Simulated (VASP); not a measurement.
# Cs (Fd-3m) in VASP: electric field gradients with PBE

Aim: the electric field gradients of Cs with PBE.

All numbers are computed with VASP 6.6.1; they aren't measurements. Logs are shortened: lines on timing, memory, paths and dates and some standing lists are left out, and cuts for length are marked.

### Step 1. The cell of the first run

The structure is cubic, space group Fd-3m (No. 227). Conventional cell: a = 11.543 Å, b = 11.543 Å, c = 11.543 Å, α = 90.00°, β = 90.00°, γ = 90.00°.

### Step 2. Electric field gradients, PBE (volume scaled by 1.02)

File INCAR:

```
SYSTEM = Cs
PREC = Accurate ; ENCUT = 520
EDIFF = 1E-8 ; ISMEAR = -1
SIGMA = 0.05 ; LREAL = .False.
LASPH = .True. ; NELM = 100
ALGO = Normal ; ISIF = 2
LWAVE = .False. ; LCHARG = .False.
GGA = PE ; LEFG = .True.
NBANDS = 16
```

File KPOINTS:

```
Automatic mesh
0
Gamma
  11 11 11
  0 0 0
```

File POSCAR:

```
Cs
1.0
    0.0000000000      5.7717042268      5.7717042268
    5.7717042268      0.0000000000      5.7717042268
    5.7717042268      5.7717042268      0.0000000000
Cs
2
Direct
    0.0000000000      0.0000000000      0.0000000000
    0.2500000000      0.2500000000      0.2500000000
```

Potentials or basis: VASP PAW PBE potentials, release 64 (Cs_sv).

Run with:

```console
$ cat potpaw_PBE.64/Cs_sv/POTCAR > POTCAR
$ mpirun -np 1 vasp_std > vasp.out
```

OUTCAR:

```text
SYSTEM = Cs
   PREC = Accurate
   ENCUT = 520
   EDIFF = 1E-8
   ISMEAR = -1
   LREAL = .False.
   LASPH = .True.
   NELM = 100
   ISIF = 2
   GGA = PE

 ion  position               nearest neighbor table
   1  0.000  0.000  0.000-
   2  0.250  0.250  0.250-

  LATTYP: Found a face centered cubic cell.
 ALAT       =    11.5434084536

  Lattice vectors:

 A1 = (   0.0000000000,   5.7717042268,   5.7717042268)
 A2 = (   5.7717042268,   0.0000000000,   5.7717042268)
 A3 = (   5.7717042268,   5.7717042268,   0.0000000000)

Analysis of symmetry for initial positions (statically):
=====================================================================
 Subroutine PRICEL returns:
 Original cell was already a primitive cell.

 Routine SETGRP: Setting up the symmetry group for a
 face centered cubic supercell.

 Subroutine GETGRP returns: Found 48 space group operations
 (whereof 24 operations were pure point group operations)
 out of a pool of 48 trial point group operations.

The static configuration has the point symmetry T_d .
 The point group associated with its full space group is O_h .

Analysis of symmetry for dynamics (positions and initial velocities):
=====================================================================
 Subroutine PRICEL returns:
 Original cell was already a primitive cell.

 Routine SETGRP: Setting up the symmetry group for a
 face centered cubic supercell.

 Subroutine GETGRP returns: Found 48 space group operations
 (whereof 24 operations were pure point group operations)
 out of a pool of 48 trial point group operations.

The dynamic configuration has the point symmetry T_d .
 The point group associated with its full space group is O_h .

 Subroutine INISYM returns: Found 48 space group operations
 (whereof 24 operations are pure point group operations),
 and found     1 'primitive' translations

----------------------------------------------------------------------------------------

                                     Primitive cell

  volume of cell :     384.5406

  direct lattice vectors                    reciprocal lattice vectors
     0.000000000  5.771704227  5.771704227    -0.086629526  0.086629526  0.086629526
     5.771704227  0.000000000  5.771704227     0.086629526 -0.086629526  0.086629526
     5.771704227  5.771704227  0.000000000     0.086629526  0.086629526 -0.086629526

[... 117 lines left out ...]
 maximum number of plane-waves:     10417
 NGX is ok and might be reduce to    64
   NGX = 31   NGY = 31   NGZ = 31

 number of electron      18.0000002 magnetization

 Free energy of the ion-electron system (eV)
  ---------------------------------------------------
  ext. energy  EPLUGINS =         0.00000000
  ---------------------------------------------------
  free energy    TOTEN  =        -1.20448595 eV

  energy without entropy =       -1.19253592  energy(sigma->0) =       -1.19851094

 E-fermi :  -0.4489     XC(G=0):  -4.1543

 val. band max:       -0.4604399046   @ k =  -0.4545   0.4545   0.0000
 cond. band min:      -0.4392630195   @ k =  -0.4545   0.4545   0.0000
 fundamental gap:      0.0211768851
 Fermi energy:        -0.4489135805

 k-point     1 :       0.0000    0.0000    0.0000
  band No.  band energies     occupation
      1     -24.7832      2.00000
      2     -24.7699      2.00000
      3     -11.6183      2.00000
      4     -11.6183      2.00000
      5     -11.6183      2.00000
      6     -11.5341      2.00000
[... 433 lines left out ...]
      3     -11.6283      2.00000
      4     -11.6232      2.00000
      5     -11.6114      2.00000
      6     -11.5419      2.00000
[... 8 lines left out ...]
     15       1.1181      0.00000
     16       1.3205      0.00000

 [... further k-points ...]
[... 5 lines left out ...]
  --------------------------------------------------------------------------------------
  -------------------------------------------------------------------------------------
  Total       -0.0375163     -0.0375163     -0.0375163      0.0000000      0.0000000      0.0000000
  in kB       -0.1563107     -0.1563107     -0.1563107      0.0000000      0.0000000      0.0000000
  external PRESSURE =      -0.1563107 kB  Pullay stress =       0.0000000 kB

 VOLUME and BASIS-vectors are now :
 -----------------------------------------------------------------------------
  energy-cutoff  :      520.00
  volume of cell :      384.54
      direct lattice vectors                 reciprocal lattice vectors
     0.000000000  5.771704227  5.771704227    -0.086629526  0.086629526  0.086629526
     5.771704227  0.000000000  5.771704227     0.086629526 -0.086629526  0.086629526
     5.771704227  5.771704227  0.000000000     0.086629526  0.086629526 -0.086629526

 POSITION                                       TOTAL-FORCE (eV/Angst)
 -----------------------------------------------------------------------------------
      0.00000      0.00000      0.00000        -0.000000      0.000000      0.000000
      2.88585      2.88585      2.88585         0.000000     -0.000000      0.000000
 -----------------------------------------------------------------------------------
    total drift:                               -0.000000     -0.000000     -0.000000

  FREE ENERGIE OF THE ION-ELECTRON SYSTEM (eV)
  ---------------------------------------------------
  free  energy   TOTEN  =        -1.2044859513 eV

  energy  without entropy=       -1.1925359207  energy(sigma->0) =       -1.19851094

 Electric field gradients (V/A^2)
---------------------------------------------------------------------
 ion       V_xx      V_yy      V_zz      V_xy      V_xz      V_yz
---------------------------------------------------------------------
   1       0.000     0.000    -0.000     0.000     0.000     0.000
   2       0.000    -0.000    -0.000     0.000     0.000     0.000
---------------------------------------------------------------------

 Electric field gradients after diagonalization (V/A^2)
 (convention: |V_zz| > |V_xx| > |V_yy|)
----------------------------------------------------------------------
 ion       V_xx      V_yy      V_zz     asymmetry (V_yy - V_xx)/ V_zz
----------------------------------------------------------------------
   1      -0.000    -0.000     0.001       0.000
   2      -0.000    -0.000     0.001       0.000
----------------------------------------------------------------------

           NMR quadrupolar parameters

 Cq : quadrupolar parameter    Cq=e*Q*V_zz/h
 eta: asymmetry parameters     (V_yy - V_xx)/ V_zz
 Q  : nuclear electric quadrupole moment in mb (millibarn)
----------------------------------------------------------------------
 ion       Cq(MHz)       eta       Q (mb)
----------------------------------------------------------------------
   1       0.000       0.000       1.000
   2       0.000       0.000       1.000
----------------------------------------------------------------------
```

It took 6.6 min on 1 thread of AMD EPYC 7R43 (Zen 3), shared host; peak memory 0.68 GiB.

Results:

| Item | Value |
| --- | --- |
| Free energy | -1.2045 eV |
| Pressure | 0.0 GPa |
| Band gap on the k mesh | 0.02 eV, direct |

Levels at points of the mesh, in eV from the valence-band top:
| k point | band 6 | band 7 | band 8 | band 9 | band 10 | band 11 | band 12 | band 13 |
| --- | --- | --- | --- | --- | --- | --- | --- | --- |
| (0.00, 0.00, 0.00) | -11.07 | -11.07 | -11.07 | -1.25 | 1.35 | 1.35 | 1.35 | 1.36 |

Caveat: without QUAD_EFG the Cq values of the log hold for a quadrupole moment of 1 mb, not for the nuclei; spin-orbit coupling is left out, which moves the levels of the heavy elements. A k mesh can miss the band edges.
